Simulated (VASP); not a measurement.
Here is a VASP 6.6.1 calculation.

File INCAR:

```
SYSTEM = Fe7Co
  PREC = Accurate
  ENCUT = 400
  EDIFF = 1E-6
  ISMEAR = -1
  SIGMA = 0.05
  LREAL = Auto
  LASPH = .True.
  NELM = 120
  ALGO = Normal
  ISIF = 2
  LWAVE = .False.
  LCHARG = .True.
  GGA = PS
  LELF = .True.
  LVHAR = .True.
  ISYM = -1
  NBANDS = 116
  GGA_COMPAT = .False.
```

File KPOINTS:

```
explicit points
1
Reciprocal
  0.25000000   0.25000000   0.25000000 1
```

The input POSCAR:

```
Fe7Co
1.0
    6.5711100000     -0.2250530000      0.0875820000
   -0.2250530000      6.2965610000     -0.2020190000
    0.0875820000     -0.2020190000      6.5998730000
Fe Co
21 3
Direct
    0.9278248537      0.2935003006      0.8914497114
    0.7059905068      0.2080614657      0.6123356175
    0.7860254554      0.5703984076      0.4563282709
    0.3496532822      0.4704101157      0.9074813178
    0.4063054858      0.8546309455      0.0870294992
    0.4016763511      0.3625241291      0.5729105914
    0.0672468785      0.0462697081      0.1458918594
    0.3923673525      0.0124260902      0.4859502583
    0.8971330357      0.9061684848      0.6715886117
    0.2291823487      0.0798825406      0.8334518774
    0.0477932857      0.8082924683      0.3855667533
    0.7172563162      0.5274944156      0.7835405547
    0.5620246435      0.1814774093      0.9276367352
    0.0324332113      0.4216148103      0.2118869010
    0.6720128839      0.8696463907      0.3849985995
    0.0782981601      0.1824665047      0.5104680335
    0.3462143790      0.2734753485      0.2046274328
    0.5061146912      0.8027927260      0.7307963118
    0.6343094131      0.5180049799      0.1228979347
    0.7609574503      0.9150290231      0.0292858776
    0.7325505416      0.2192838772      0.2713834445
    0.0182021092      0.6867497113      0.9880457265
    0.1157454074      0.5647521198      0.6294027846
    0.3601358761      0.6256411585      0.3529373945
```

Potentials or basis: VASP PAW PBE potentials, release 64 (Fe, Co).

Command:

```sh
$ cat potpaw_PBE.64/Fe/POTCAR potpaw_PBE.64/Co/POTCAR > POTCAR
$ mpirun -np 1 vasp_std > vasp.out
```

Question: What does it give for the band gap on the k mesh?

Answer: Zero (an odd number of electrons rules out a gap without spin polarisation).

Question: What does it give for the pressure?

Answer: -20.8 GPa.

Question: Predict the largest force.

Answer: 1.681 eV/Å.

Forces on the atoms (eV/Å):
```
Fe   1.175 -0.991 -0.110
Fe   0.541 -1.251 -0.985
Fe   0.060 -1.094  0.055
Fe  -0.671  0.446  0.044
Fe  -0.544  0.543  0.183
Fe   0.634  0.331  0.193
Fe  -0.186  0.076  0.479
Fe  -0.720 -0.179  0.154
Fe  -0.975 -0.281  0.859
Fe   0.023  0.013 -0.202
Fe   1.271  0.086 -0.973
Fe  -0.376  0.870  0.749
Fe   0.238 -0.160  0.556
Fe   0.344  0.707  0.607
Fe  -0.019  0.043 -1.434
Fe  -0.471  0.526 -0.406
Fe   0.127 -0.606  0.278
Fe  -0.247  0.576  0.010
Fe   0.888  1.070  0.138
Fe  -0.829 -0.598 -0.549
Fe  -0.111 -0.294 -0.399
Co   0.104  0.122 -0.188
Co  -0.277  0.141  0.558
Co   0.021 -0.096  0.384
```

Caveat: the atoms stand as in a frame of molecular dynamics; the PAW data sets were made with another functional, which shifts forces and pressure a little; the run has no spin polarisation. Spin polarisation is off, so any magnetic state and its effect on volume and gap are missing.

Run time: the PBEsol single point behind this (24 atoms in its input) took 3.1 min (wall time) on one MPI rank of Intel Xeon 6975P-C (Granite Rapids). The host was shared with other jobs, which can slow a run.
